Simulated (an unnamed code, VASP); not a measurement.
**InP: VASP beside the unnamed code**

Contents of INCAR:

```
SYSTEM = InP
  PREC = Accurate
  ENCUT = 520
  EDIFF = 1E-6
  ISMEAR = 0
  SIGMA = 0.02
  LREAL = .False.
  LASPH = .True.
  NELM = 100
  ALGO = Normal
  ISIF = 2
  LWAVE = .False.
  LCHARG = .False.
  GGA = PE
  NBANDS = 26
```

Contents of KPOINTS:

```
Automatic mesh
0
Gamma
  8 8 6
  0 0 0
```

File POSCAR:

```
InP
1.0
    2.9798940186      2.9798940186      0.0000000000
   -2.9798940186      2.9798940186      0.0000000000
    0.1685682614      0.1685682614      5.9597880372
In P
2 2
Direct
   -0.0044767812      0.0000000000      0.0001830311
    0.4955232188      0.5000000000      0.5001830311
    0.5044767812      0.0000000000      0.7498169689
    0.0044767812      0.5000000000      0.2498169689
```

Input for the unnamed code:

```yaml
crystal:
  lattice:
    - [2.9798940186, 2.9798940186, 0.0]
    - [-2.9798940186, 2.9798940186, 0.0]
    - [0.1685682614, 0.1685682614, 5.9597880372]
  atoms:
    - { symbol: In, position: [-0.0044767812, 0.0, 0.0001830311] }
    - { symbol: In, position: [0.4955232188, 0.5, 0.5001830311] }
    - { symbol: P, position: [0.5044767812, 0.0, 0.7498169689] }
    - { symbol: P, position: [0.0044767812, 0.5, 0.2498169689] }
basis:
  ecutwfc: 420
kpoints:
  mp_grid: { grid: [8, 8, 6] }
  band_path: { path: [VBM, CBM], npoints: 2 }
hamiltonian:
  xc: pbe
scf:
  occupations: { method: gaussian, width: 0.02 }
output:
  forces: true
  stress: true
  eigenvalues: true
checkpoint:
  read: start.run
  write: ck
  compress: false
  write_wavefunctions: false
  write_every: 100000
```

Alike in both runs: task single point; functional PBE; k mesh 8 × 8 × 6; occupations gaussian, width 0.02 eV; no spin polarisation.

|  | VASP | unnamed code |
| --- | --- | --- |
| version | VASP 6.6.1 | unnamed code |
| potentials or method | VASP PAW PBE potentials, release 64 (In_d, P), cutoff 520 eV | scalar-relativistic, plane waves, PAW |
| valence electrons in the cell | 36 | 36 |

```csv
,VASP,unnamed code,unnamed code less VASP
gap on the k mesh at the Fermi level (eV),0.31,0.32,+0.004
least direct gap on the mesh (eV),0.31,0.32,+0.004
pressure (GPa),-0.1,0.0,+0.04
"traceless stress, the component that is largest in VASP (GPa)",-1.17,-1.17,+0.002
```

With one functional, cell and mesh, what is left measures potentials, basis and numerics.

Time and hardware:

|  | VASP | unnamed code |
| --- | --- | --- |
| wall time | not given | 28 s |
| run on | 1 core | 1 thread |
| processor | Intel Xeon 6975P-C (Granite Rapids) | Intel Xeon 6975P-C (Granite Rapids) |
| launch command | `mpirun -np 1 vasp_std > vasp.out` | `dft run input.yaml --threads 1 --pin off --max-ram 2560MiB --backend cpu --events-out ev --progress --plain --runs-dir out` |

Each time is that of a single run on a host shared with other jobs, which can slow it. A time includes anything else that the run computed. The unnamed code was a development build.
